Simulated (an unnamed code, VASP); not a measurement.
**Lu2Ir2O7: VASP beside the unnamed code**

File INCAR:

```
PREC = Accurate
ENCUT = 520
EDIFF = 1E-6
ISMEAR = 0
SIGMA = 0.05
LREAL = Auto
LASPH = T
NELM = 150
ALGO = Normal
ISIF = 2
LWAVE = F
LCHARG = F
ISPIN = 2
MAGMOM = 0 0 0 0 1 1 1 1 0 0 0 0 0 0 0 0 0 0 0 0 0 0
LORBIT = 11
LMAXMIX = 4
LDAU = T
LDAUTYPE = 2
LDAUL = -1 2 -1
LDAUU = 0 2 0
LDAUJ = 0 0 0
LDAUPRINT = 1
GGA = PE
NBANDS = 131
```

The input KPOINTS:

```
Automatic mesh
0
Gamma
  3 3 3
```

File POSCAR:

```
Lu2Ir2O7
1.0
    0.0000000000      5.0607500000      5.0607500000
    5.0607500000      0.0000000000      5.0607500000
    5.0607500000      5.0607500000      0.0000000000
Lu Ir O
4 4 14
Direct
    0.1250000000      0.1250000000      0.1250000000
    0.6250000000      0.1250000000      0.1250000000
    0.1250000000      0.1250000000      0.6250000000
    0.1250000000      0.6250000000      0.1250000000
    0.6250000000      0.6250000000      0.6250000000
    0.1250000000      0.6250000000      0.6250000000
    0.6250000000      0.6250000000      0.1250000000
    0.6250000000      0.1250000000      0.6250000000
    0.0000000000      0.0000000000      0.0000000000
    0.2500000000      0.2500000000      0.2500000000
    0.5370000000      0.9630000000      0.9630000000
    0.7130000000      0.2870000000      0.2870000000
    0.7130000000      0.2870000000      0.7130000000
    0.5370000000      0.9630000000      0.5370000000
    0.9630000000      0.5370000000      0.5370000000
    0.2870000000      0.7130000000      0.7130000000
    0.2870000000      0.7130000000      0.2870000000
    0.9630000000      0.5370000000      0.9630000000
    0.7130000000      0.7130000000      0.2870000000
    0.5370000000      0.5370000000      0.9630000000
    0.2870000000      0.2870000000      0.7130000000
    0.9630000000      0.9630000000      0.5370000000
```

Input for the unnamed code:

```yaml
crystal:
  lattice:
    - [0.0, 5.06075, 5.06075]
    - [5.06075, 0.0, 5.06075]
    - [5.06075, 5.06075, 0.0]
  atoms:
    - { symbol: Lu, position: [0.125, 0.125, 0.125] }
    - { symbol: Lu, position: [0.625, 0.125, 0.125] }
    - { symbol: Lu, position: [0.125, 0.125, 0.625] }
    - { symbol: Lu, position: [0.125, 0.625, 0.125] }
    - { symbol: Ir, position: [0.625, 0.625, 0.625], spin: 1.0 }
    - { symbol: Ir, position: [0.125, 0.625, 0.625], spin: 1.0 }
    - { symbol: Ir, position: [0.625, 0.625, 0.125], spin: 1.0 }
    - { symbol: Ir, position: [0.625, 0.125, 0.625], spin: 1.0 }
    - { symbol: O, position: [0.0, 0.0, 0.0] }
    - { symbol: O, position: [0.25, 0.25, 0.25] }
    - { symbol: O, position: [0.537, 0.963, 0.963] }
    - { symbol: O, position: [0.713, 0.287, 0.287] }
    - { symbol: O, position: [0.713, 0.287, 0.713] }
    - { symbol: O, position: [0.537, 0.963, 0.537] }
    - { symbol: O, position: [0.963, 0.537, 0.537] }
    - { symbol: O, position: [0.287, 0.713, 0.713] }
    - { symbol: O, position: [0.287, 0.713, 0.287] }
    - { symbol: O, position: [0.963, 0.537, 0.963] }
    - { symbol: O, position: [0.713, 0.713, 0.287] }
    - { symbol: O, position: [0.537, 0.537, 0.963] }
    - { symbol: O, position: [0.287, 0.287, 0.713] }
    - { symbol: O, position: [0.963, 0.963, 0.537] }
basis:
  ecutwfc: 420
  ecutrho_ratio: 4
kpoints:
  mp_grid: { grid: [3, 3, 3] }
hamiltonian:
  xc: pbe
  hubbard: { sites: [{ species: Ir, l: d, u_eff: 2.0 }] }
scf:
  occupations: { method: gaussian, width: 0.05 }
output:
  forces: true
  stress: true
  eigenvalues: true
  populations: true
  hubbard: { sites: [{ species: Lu, l: f }, { species: Ir, l: d }] }
magnetization:
  spin_polarized: true
```

Alike in both runs: task single point; functional PBE; k mesh 3 × 3 × 3; occupations gaussian, width 0.05 eV; collinear spin; Hubbard terms Ir d U = 2.0 eV.

```csv
,VASP,unnamed code
version,VASP 6.6.1,unnamed code
potentials or method,"VASP PAW PBE potentials, release 64 (Lu, Ir, O)","scalar-relativistic, plane waves, PAW"
plane-wave cutoff (eV),520,420
valence electrons in the cell,220,252
```

|  | VASP | unnamed code | unnamed code less VASP |
| --- | --- | --- | --- |
| gap on the k mesh at the Fermi level (eV) | none | none | - |
| pressure (GPa) | 3.6 | 2.7 | -0.86 |
| rms of the force components (eV/Å) | 0.112 | 0.117 | +0.0050 |
| net moment per atom (μB) | 0.18 | 0.18 | 0.000 |
| size of the moment on the site where the two differ most (μB) | 0.70 | 0.47 | -0.232 |

Site moments also hang on the region over which each program counts them. The programs project onto different local orbitals, so the same U acts differently, and such runs can settle in different states. Atom by atom the forces differ by 0.005 eV/Å (rms over components). A gap of «none» marks a metal or a gap that the smearing closes. VASP's potentials hold 220 valence electrons a cell and the unnamed code's 252, so a difference there can come from the potentials and not from the codes. The unnamed code's warnings: filled band counts differ across k points, stability check not made.

Neither program's run includes spin-orbit coupling.

How long it took:

- unnamed code: 147 s of wall time on 8 threads of an Intel Xeon Platinum 8488C (Sapphire Rapids), started by `dft run input.yaml --threads 8 --pin off --max-ram 22528MiB --backend cpu --events-out ev --progress --plain --runs-dir out`.

Each time is that of a single run on a host shared with other jobs, which can slow it. A run may also have computed things that aren't shown. The unnamed code was a development build. These times show the scale of the cost.
